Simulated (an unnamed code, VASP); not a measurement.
## ThH2: VASP beside the unnamed code

POSCAR

```
ThH2
1.0
   -2.0591400000      2.0591400000      2.5262140000
    2.0591400000     -2.0591400000      2.5262140000
    2.0591400000      2.0591400000     -2.5262140000
Th H
1 2
Direct
    0.0000000000      0.0000000000      0.0000000000
    0.7500000000      0.2500000000      0.5000000000
    0.2500000000      0.7500000000      0.5000000000
```

File INCAR.step1:

```
SYSTEM = ThH2
PREC = Accurate
ENCUT = 800
ISMEAR = 1
SIGMA = 0.0187
LREAL = .False.
LASPH = .True.
NELM = 200
NBANDS = 14
GGA = PE
ALGO = Normal
EDIFF = 1E-5
LWAVE = .True.
LCHARG = .False.
GGA_COMPAT = .False.
LMAXMIX = 6
```

The input INCAR.step2:

```
SYSTEM = ThH2
PREC = Accurate
ENCUT = 800
EDIFF = 1E-6
ISMEAR = 1
SIGMA = 0.0187
LREAL = .False.
LASPH = .True.
NELM = 200
ALGO = Normal
ISIF = 2
LWAVE = .False.
LCHARG = .False.
METAGGA = R2SCAN
LMIXTAU = .True.
NBANDS = 14
ISTART = 1
GGA_COMPAT = .False.
LMAXMIX = 6
```

File KPOINTS:

```
regular mesh
0
Gamma
  9 9 9
  0 0 0
```

Input for the unnamed code:

```yaml
crystal:
  lattice:
    - [-2.05914, 2.05914, 2.526214]
    - [2.05914, -2.05914, 2.526214]
    - [2.05914, 2.05914, -2.526214]
  atoms:
    - { symbol: Th, position: [0.0, 0.0, 0.0] }
    - { symbol: H, position: [0.75, 0.25, 0.5] }
    - { symbol: H, position: [0.25, 0.75, 0.5] }
  symmetry: { tolerance: 0.0003 }
kpoints:
  mp_grid: { grid: [9, 9, 9], shift: [0, 0, 0] }
  band_path:
    path:
      - [0.0, 0.0, 0.0]
      - [0.0, 0.0, 0.5]
      - [0.25, 0.25, 0.25]
      - [0.0, 0.5, 0.0]
      - [0.0, 0.0, 0.0]
      - [0.5, 0.5, -0.5]
      - [0.41610071, 0.58389929, -0.41610071]
      - [-0.41610071, 0.41610071, 0.41610071]
      - [0.0, 0.0, 0.0]
      - [0.0, 0.0, 0.5]
      - [-0.33220142, 0.33220142, 0.5]
    npoints: 6
magnetization:
  spin_polarized: false
scf:
  occupations: { method: cold, width: 0.0187 }
  lower_state_search: "off"
  max_iter: 200
hamiltonian:
  pseudopotentials: { kind: paw }
  xc: r2scan
basis:
  ecutwfc: 500
  fft_grid_basis: typed
output:
  forces: true
  stress: true
  eigenvalues: true
  bader: true
  populations: true
  elf: true
  write_potential: true
  volumetric_format: npy
  dos:
    e_range: [-12, 8]
    de: 0.05
    projected: { site_lists: { H: [H], Th: [Th] } }
checkpoint:
  read: saved_state
```

Alike in both runs: task single point; functional r2SCAN; k mesh 9 × 9 × 9; no spin polarisation.

|  | VASP | unnamed code |
| --- | --- | --- |
| version | VASP 6.6.1 | unnamed code |
| potentials or method | VASP PAW PBE potentials, release 64 (Th, H) | PAW plane waves |
| plane-wave cutoff (eV) | 800 | 500 |
| occupations | methfessel-paxton of order 1, width 0.0187 eV | cold, width 0.0187 eV |
| valence electrons in the cell | 14 | 14 |

VASP gave:

```
pressure (GPa)                                                : -4.4
traceless stress, the component that is largest in VASP (GPa) : 0.94
```

Question: Estimate the unnamed code's values.

Answer: Pressure (GPa): -4.4; traceless stress, the component that is largest in VASP (GPa): 0.92.

VASP's potentials were made for PBE, not for r2SCAN.

Spin-orbit coupling is off throughout.
